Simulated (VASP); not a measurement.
# Cd2Hg3O5 in VASP: notebook

Cd2Hg3O5 is run at these levels: PBE; tasks: single point.

Everything below comes from runs of VASP 6.6.1. Logs are shortened: lines on timing, memory, paths and dates and some standing lists are left out, and cuts for length are marked.

## (1) The cell of the first run

The typed cell holds 10 atoms: a = 5.933 Å, b = 5.933 Å, c = 8.444 Å, α = 117.32°, β = 117.32°, γ = 33.42°.

## (2) Single point, PBE

The input, INCAR:

```
  PREC = Accurate
  ENCUT = 600
  EDIFF = 1E-6
  ISMEAR = 0
  SIGMA = 0.1
  LREAL = False
  LASPH = True
  NELM = 120
  ALGO = Normal
  ISIF = 2
  LWAVE = False
  LCHARG = False
  GGA = PE
  NBANDS = 56
  GGA_COMPAT = False
```

The input, KPOINTS:

```
regular mesh
0
Gamma
  6 6 2
```

The input, POSCAR:

```
Cd2Hg3O5
1.0
    5.6722653430     -1.7061178357     -0.3472038701
    5.6722653430      1.7061178357     -0.3472038701
   -3.5859101570      0.0000000000      7.6444190595
Cd Hg O
2 3 5
Direct
   -0.0861423082      0.2839436026      0.4024674644
    0.7160563974      0.0861423082      0.5975325356
    0.1121304908      0.4822484357      0.2024410822
    0.3151201759      0.6848798241      0.0000000000
    0.5177515643      0.8878695092      0.7975589178
    0.7196981698      0.0893242053      0.1074889914
    0.9106757947      0.2803018302      0.8925110086
    0.1141936746      0.4847820964      0.6872696326
    0.3152980872      0.6847019128      0.5000000000
    0.5152179036      0.8858063254      0.3127303674
```

Potentials or basis: VASP PAW PBE potentials, release 64 (Cd, Hg, O).

On the command line:

```bash
$ cat potpaw_PBE.64/Cd/POTCAR potpaw_PBE.64/Hg/POTCAR potpaw_PBE.64/O/POTCAR > POTCAR
$ mpirun -np 1 vasp_std > vasp.out
```

OUTCAR:

```text
PREC = Accurate
   ENCUT = 600
   EDIFF = 1E-6
   ISMEAR = 0
   LREAL = False
   LASPH = True
   NELM = 120
   ISIF = 2
   GGA = PE

 ion  position               nearest neighbor table
   1  0.914  0.284  0.402-  10 2.38  10 2.38   8 2.39   9 2.39   9 2.40   6 2.41   2 3.36   3 3.40
                             5 3.41   5 3.41   3 3.46   3 3.46   2 3.46   2 3.46   4 3.47   4 3.47
   2  0.716  0.086  0.598-   8 2.38   8 2.38  10 2.39   9 2.39   9 2.40   7 2.41   1 3.36   5 3.40
                             3 3.41   3 3.41   5 3.46   5 3.46   1 3.46   1 3.46   4 3.47   4 3.47
   3  0.112  0.482  0.202-  10 2.44  10 2.44   6 2.44   6 2.45   9 2.46   7 2.52   1 3.40   2 3.41
                             2 3.41   4 3.42   4 3.42   1 3.46   1 3.46   4 3.47   5 3.50   5 3.50
   4  0.315  0.685  0.000-   7 2.42   6 2.42   6 2.42   7 2.42   8 2.53  10 2.53   3 3.42   5 3.42
                             5 3.42   3 3.42   3 3.47   5 3.47   1 3.47   2 3.47   1 3.47   2 3.47
   5  0.518  0.888  0.798-   8 2.44   8 2.44   7 2.44   7 2.45   9 2.46   6 2.52   2 3.40   1 3.41
                             1 3.41   4 3.42   4 3.42   2 3.46   2 3.46   4 3.47   3 3.50   3 3.50
   6  0.720  0.089  0.107-   1 2.41   4 2.42   4 2.42   3 2.44   3 2.45   5 2.52
   7  0.911  0.280  0.893-   2 2.41   4 2.42   4 2.42   5 2.44   5 2.45   3 2.52
   8  0.114  0.485  0.687-   2 2.38   2 2.38   1 2.39   5 2.44   5 2.44   4 2.53
   9  0.315  0.685  0.500-   1 2.39   2 2.39   1 2.40   2 2.40   3 2.46   5 2.46
  10  0.515  0.886  0.313-   1 2.38   1 2.38   2 2.39   3 2.44   3 2.44   4 2.53

  LATTYP: Found a base centered monoclinic cell.
 ALAT       =    11.3657634409
 B/A-ratio  =     0.3002205430
 C/A-ratio  =     0.7429056275
 COS(beta)  =    -0.4792049697

  Lattice vectors:

 A1 = (   5.6722653430,  -1.7061178357,  -0.3472038701)
 A2 = (   5.6722653430,   1.7061178357,  -0.3472038701)
 A3 = (  -3.5859101570,   0.0000000000,   7.6444190595)

Analysis of symmetry for initial positions (statically):
=====================================================================
 Subroutine PRICEL returns:
 Original cell was already a primitive cell.

 Routine SETGRP: Setting up the symmetry group for a
 base centered monoclinic supercell.

 Subroutine GETGRP returns: Found  2 space group operations
 (whereof  2 operations were pure point group operations)
 out of a pool of  4 trial point group operations.

The static configuration has the point symmetry C_2 .

Analysis of symmetry for dynamics (positions and initial velocities):
=====================================================================
 Subroutine PRICEL returns:
 Original cell was already a primitive cell.

 Routine SETGRP: Setting up the symmetry group for a
 base centered monoclinic supercell.

 Subroutine GETGRP returns: Found  2 space group operations
 (whereof  2 operations were pure point group operations)
 out of a pool of  4 trial point group operations.

The dynamic configuration has the point symmetry C_2 .

 Subroutine INISYM returns: Found  2 space group operations
 (whereof  2 operations are pure point group operations),
 and found     1 'primitive' translations

----------------------------------------------------------------------------------------

                                     Primitive cell

  volume of cell :     143.7102

  direct lattice vectors                    reciprocal lattice vectors
     5.672265343 -1.706117836 -0.347203870     0.090754051 -0.293062993  0.042571694
     5.672265343  1.706117836 -0.347203870     0.090754051  0.293062993  0.042571694
    -3.585910157  0.000000000  7.644419059     0.008243964  0.000000000  0.134681538

  length of vectors
     5.933462962  5.933462962  8.443689621     0.309733054  0.309733054  0.134933612

  position of ions in fractional coordinates (direct lattice)
     0.913857692  0.283943603  0.402467464
     0.716056397  0.086142308  0.597532536
     0.112130491  0.482248436  0.202441082
     0.315120176  0.684879824  1.000000000
     0.517751564  0.887869509  0.797558918
     0.719698170  0.089324205  0.107488991
     0.910675795  0.280301830  0.892511009
     0.114193675  0.484782096  0.687269633
     0.315298087  0.684701913  0.500000000
     0.515217904  0.885806325  0.312730367

  ion indices of the primitive-cell ions
   primitive index   ion index
                 1           1
                 2           2
                 3           3
                 4           4
                 5           5
                 6           6
                 7           7
                 8           8
                 9           9
                10          10

----------------------------------------------------------------------------------------

 KPOINTS: regular mesh

Automatic generation of k-mesh.
 Grid dimensions read from file:
 generate k-points for:    6    6    2

 Generating k-lattice:

  Cartesian coordinates                     Fractional coordinates (reciprocal lattice)
     0.015125675 -0.048843832  0.007095282     0.166666667  0.000000000  0.000000000
     0.015125675  0.048843832  0.007095282     0.000000000  0.166666667  0.000000000
     0.004121982  0.000000000  0.067340769    -0.000000000 -0.000000000  0.500000000

  Length of vectors
     0.051622176  0.051622176  0.067466806

  Shift w.r.t. Gamma in fractional coordinates (k-lattice)
     0.000000000  0.000000000  0.000000000

 Subroutine IBZKPT returns following result:
 ===========================================

 Found     26 irreducible k-points:

 Following reciprocal coordinates:
            Coordinates               Weight
  0.000000  0.000000  0.000000      1.000000
  0.166667  0.000000  0.000000      4.000000
  0.333333  0.000000  0.000000      4.000000
  0.500000 -0.000000  0.000000      2.000000
  0.166667  0.166667  0.000000      2.000000
  0.333333  0.166667  0.000000      4.000000
[... 16 lines left out ...]
  0.333333  0.333333  0.500000      2.000000
  0.500000  0.333333  0.500000      4.000000
 [... further k-points ...]
   k-points           NKPTS =     26   k-points in BZ     NKDIM =     26   number of bands    NBANDS=     56
   number of dos      NEDOS =    301   number of ions     NIONS =     10
   total plane-waves  NPLWV = 161280
   dimension x,y,z NGX =    48 NGY =   48 NGZ =   70
   dimension x,y,z NGXF=    96 NGYF=   96 NGZF=  140
   ions per type =               2   3   5
   NGX,Y,Z   is equivalent  to a cutoff of  13.45, 13.45, 13.78 a.u.
   NGXF,Y,Z  is equivalent  to a cutoff of  26.90, 26.90, 27.56 a.u.
 SYSTEM =  unknown system
   PREC   = accura    normal or accurate (medium, high low for compatibility)
   ISTART =      0    job   : 0-new  1-cont  2-samecut
   ICHARG =      2    charge: 1-file 2-atom 10-const
   ISPIN  =      1    spin polarized calculation?
   LNONCOLLINEAR =      F non collinear calculations
   LSORBIT =      F    spin-orbit coupling
   LASPH  =      T    aspherical Exc in radial PAW
   ENCUT  =  600.0 eV  44.10 Ry    6.64 a.u.  11.85 11.85 16.86*2*pi/ulx,y,z
   NELM   =    120;   NELMIN=  2; NELMDL= -5     # of ELM steps
   EDIFF  = 0.1E-05   stopping-criterion for ELM
   LREAL  =      F    real-space projection
   EDIFFG = 0.1E-04   stopping-criterion for IOM
   NSW    =      0    number of steps for IOM
   IBRION =     -1    ionic relax: 0-MD 1-quasi-New 2-CG
   NFREE  =      0    steps in history (QN), initial steepest desc. (CG)
   ISIF   =      2    stress and relaxation
   ISYM   =      2    0-nonsym 1-usesym 2-fastsym
   POTIM  = 0.5000    time-step for ionic-motion
   TEBEG  =    0.0;   TEEND  =   0.0 temperature during run
   PSTRESS=    0.0 pullay stress
   NELECT =      90.0000    total number of electrons
   NUPDOWN=      -1.0000    fix difference up-down
   EMIN   =  10.00;   EMAX   =-10.00  energy-range for DOS
   EFERMI =   0.00;   METHOD = LEGACY
   ISMEAR =     0;   SIGMA  =   0.10  broadening in eV -4-tet -1-fermi 0-gaus
   EFERMI_NEDOS =   21; number of points for ismear=-14 and -15
   IALGO  =     38    algorithm
   IMIX   =      4    mixing-type and parameters
     AMIX     =   0.40;   BMIX     =  1.00
     AMIX_MAG =   1.60;   BMIX_MAG =  1.00
  volume/ion in A,a.u.               =      14.37        96.98
  Fermi-wavevector in a.u.,A,eV,Ry     =   1.400640  2.646826 26.691804  1.961792
  Thomas-Fermi vector in A             =   2.523580
   LORBIT       =      0    0 simple, 1 ext, 2 COOP (PROOUT), +10 PAW based schemes
   GGA     = PE    functional components
   LHFCALC =     F    Hartree Fock is set to
   AEXX    =    0.0000 exact exchange contribution
   IVDW    =     0    specifies the selected vdW correction
   LEPSILON=     F    determine dielectric tensor
   LRPA    =     F    only Hartree local field effects (RPA)
 non-spin polarized calculation
 Gauss-broadening in eV      SIGMA  =   0.10
  energy-cutoff  :      600.00
  volume of cell :      143.71
 maximum number of plane-waves:      4828
   NGX = 23   NGY = 23   NGZ = 33

 number of electron      89.9999999 magnetization

 Free energy of the ion-electron system (eV)
  ---------------------------------------------------
  ext. energy  EPLUGINS =         0.00000000
  ---------------------------------------------------
  free energy    TOTEN  =       -31.55419419 eV

  energy without entropy =      -31.54606675  energy(sigma->0) =      -31.55013047

 E-fermi :   1.9854     XC(G=0): -11.3319

 val. band max:        1.9746963400   @ k =   0.5000   0.0000   0.5000
 cond. band min:       2.1654729641   @ k =   0.1667   0.0000   0.0000
 fundamental gap:      0.1907766241
 Fermi energy:         1.9854420304

 k-point     1 :       0.0000    0.0000    0.0000
  band No.  band energies     occupation
      1     -15.4102      2.00000
      2     -14.9346      2.00000
      3     -14.9040      2.00000
      4     -14.7278      2.00000
      5     -14.6615      2.00000
      6      -5.3806      2.00000
[... 1405 lines left out ...]
     55      11.3234      0.00000
     56      11.8368      0.00000

 [... further k-points ...]

------------------------ aborting loop because EDIFF is reached ----------------------------------------

  FORCE on cell =-STRESS in cart. coord.  units (eV):
  Direction    XX          YY          ZZ          XY          YZ          ZX
  --------------------------------------------------------------------------------------
  -------------------------------------------------------------------------------------
  Total        0.8818102      0.8837217      0.8508023      0.0000000      0.0000000     -0.0394604
  in kB        9.8310120      9.8523223      9.4853152      0.0000000      0.0000000     -0.4399309
  external PRESSURE =       9.7228832 kB  Pullay stress =       0.0000000 kB

 VOLUME and BASIS-vectors are now :
 -----------------------------------------------------------------------------
  energy-cutoff  :      600.00
  volume of cell :      143.71
      direct lattice vectors                 reciprocal lattice vectors
     5.672265343 -1.706117836 -0.347203870     0.090754051 -0.293062993  0.042571694
     5.672265343  1.706117836 -0.347203870     0.090754051  0.293062993  0.042571694
    -3.585910157  0.000000000  7.644419059     0.008243964  0.000000000  0.134681538

 POSITION                                       TOTAL-FORCE (eV/Angst)
 -----------------------------------------------------------------------------------
      5.35103     -1.07471      2.66075        -0.014582     -0.000278     -0.003706
      2.40759     -1.07471      4.28926         0.014582     -0.000278      0.003706
      2.64554      0.63146      1.34117        -0.001647     -0.000358     -0.013057
      5.67227      0.63085     -0.34720        -0.000000      0.000088      0.000000
      5.11308      0.63146      5.60884         0.001647     -0.000358      0.013057
      4.20354     -1.07549      0.54080        -0.002419     -0.000139      0.010652
      3.55508     -1.07549      6.40922         0.002419     -0.000139     -0.010652
      0.93306      0.63227      5.04581         0.002160     -0.000147     -0.005764
      3.87931      0.63025      3.47501        -0.000000      0.001757     -0.000000
      6.82556      0.63227      1.90420        -0.002160     -0.000147      0.005764
 -----------------------------------------------------------------------------------
    total drift:                               -0.000000      0.000141     -0.000000

  FREE ENERGIE OF THE ION-ELECTRON SYSTEM (eV)
  ---------------------------------------------------
  free  energy   TOTEN  =       -31.5541941933 eV

  energy  without entropy=      -31.5460667509  energy(sigma->0) =      -31.55013047
```

Run time: 5.4 min. Hardware: 1 thread of Oxide Virtual Turin-like, shared host; peak memory 0.49 GiB.

Results:

- Free energy: -31.5542 eV
- Pressure: 1.0 GPa
- Largest force: 0.015 eV/Å
- Band gap on the k mesh: zero (bands 45 and 46 overlap by 0.22 eV)

Forces on the atoms (eV/Å):
```
Cd  -0.015  0.000 -0.004
Cd   0.015  0.000  0.004
Hg  -0.002  0.000 -0.013
Hg   0.000  0.000  0.000
Hg   0.002  0.000  0.013
O   -0.002  0.000  0.011
O    0.002  0.000 -0.011
O    0.002  0.000 -0.006
O    0.000  0.002  0.000
O   -0.002  0.000  0.006
```

Levels at points of the mesh, in eV from the Fermi level:
```tsv
k point	band 42	band 43	band 44	band 45	band 46	band 47	band 48	band 49
(0.00, 0.00, 0.00)	-1.31	-1.29	-1.08	-0.46	-0.23	2.77	3.21	4.40
(0.50, 0.00, 0.00)	-1.03	-0.95	-0.50	-0.25	1.51	3.32	3.57	4.64
(0.50, 0.50, 0.00)	-0.83	-0.72	-0.32	-0.07	1.19	1.78	2.35	3.09
(0.00, 0.00, 0.50)	-0.98	-0.90	-0.13	-0.02	0.73	0.99	3.65	3.85
(0.50, 0.00, 0.50)	-1.15	-1.05	-0.14	-0.01	2.49	2.73	3.53	3.88
(0.50, 0.50, 0.50)	-0.63	-0.51	-0.17	-0.03	1.42	1.62	2.23	3.49
```

Caveat: the k points lie up to 0.37 Å⁻¹ apart; semilocal functionals underestimate gaps, and a narrow one can read as zero; spin-orbit coupling is left out, which moves the levels of the heavy elements.

## (3) Single point, PBE

The input, INCAR:

```
SYSTEM = Cd2Hg3O5
PREC = Accurate
ENCUT = 600
EDIFF = 1E-6
ISMEAR = 0
SIGMA = 0.1
LREAL = .False.
LASPH = .True.
NELM = 120
ALGO = Normal
ISIF = 2
LWAVE = .False.
LCHARG = .False.
GGA = PE
NBANDS = 56
GGA_COMPAT = .False.
```

The input, KPOINTS:

```
Automatic mesh
0
Gamma
  6 6 4
  0 0 0
```

The input, POSCAR:

```
Cd2Hg3O5
1.0
    5.6828817205     -1.7061178357      0.0000000000
    5.6828817205      1.7061178357      0.0000000000
   -4.0462580290      0.0000000000      7.4110519074
Cd Hg O
2 3 5
Direct
    0.5989006472      0.5989006472      0.4024674644
    0.4010993528      0.4010993528      0.5975325356
    0.7971894633      0.7971894633      0.2024410822
    0.0000000000      0.0000000000      0.0000000000
    0.2028105367      0.2028105367      0.7975589178
    0.4045111876      0.4045111876      0.1074889914
    0.5954888124      0.5954888124      0.8925110086
    0.7994878855      0.7994878855      0.6872696326
    0.0000000000      0.0000000000      0.5000000000
    0.2005121145      0.2005121145      0.3127303674
```

Potentials or basis: VASP PAW PBE potentials, release 64 (Cd, Hg, O).

On the command line:

```bash
$ cat potpaw_PBE.64/Cd/POTCAR potpaw_PBE.64/Hg/POTCAR potpaw_PBE.64/O/POTCAR > POTCAR
$ mpirun -np 1 vasp_std > vasp.out
```

It took 9.4 min on 1 thread of Oxide Virtual Turin-like, shared host; peak memory 0.62 GiB.

The run converged. Its results:

```
Free energy            : -31.5552 eV
Pressure               : 1.0 GPa
Largest force          : 0.014 eV/Å
Band gap on the k mesh : zero (bands 45 and 46 overlap by 0.22 eV)
```

Forces on the atoms (eV/Å):
```
Cd  -0.013  0.000 -0.003
Cd   0.013  0.000  0.003
Hg  -0.002  0.000 -0.009
Hg   0.000  0.000  0.000
Hg   0.002  0.000  0.009
O    0.002  0.000  0.008
O   -0.002  0.000 -0.008
O   -0.001  0.000 -0.002
O    0.000  0.000  0.000
O    0.001  0.000  0.002
```

Levels at points of the mesh, in eV from the Fermi level:
```tsv
k point	band 41	band 42	band 43	band 44	band 45	band 46	band 47	band 48	band 49	band 50
(0.00, 0.00, 0.00)	-1.30	-1.29	-1.28	-1.07	-0.45	-0.22	2.79	3.22	4.41	5.23
(0.50, 0.00, 0.00)	-1.35	-1.02	-0.93	-0.49	-0.24	1.52	3.33	3.58	4.66	5.00
(0.50, 0.50, 0.00)	-1.09	-0.82	-0.71	-0.31	-0.06	1.20	1.80	2.37	3.10	3.25
(0.00, 0.00, 0.50)	-1.22	-0.97	-0.89	-0.11	-0.01	0.74	1.00	3.67	3.87	4.18
(0.50, 0.00, 0.50)	-1.70	-1.14	-1.03	-0.13	0.00	2.50	2.74	3.54	3.89	4.65
(0.50, 0.50, 0.50)	-1.36	-0.61	-0.50	-0.16	-0.02	1.44	1.63	2.24	3.50	3.94
```

Caveat: semilocal functionals underestimate gaps, and a narrow one can read as zero; spin-orbit coupling is left out, which moves the levels of the heavy elements.

The gap in the log of VASP goes by the Fermi energy; the results here count the filled bands.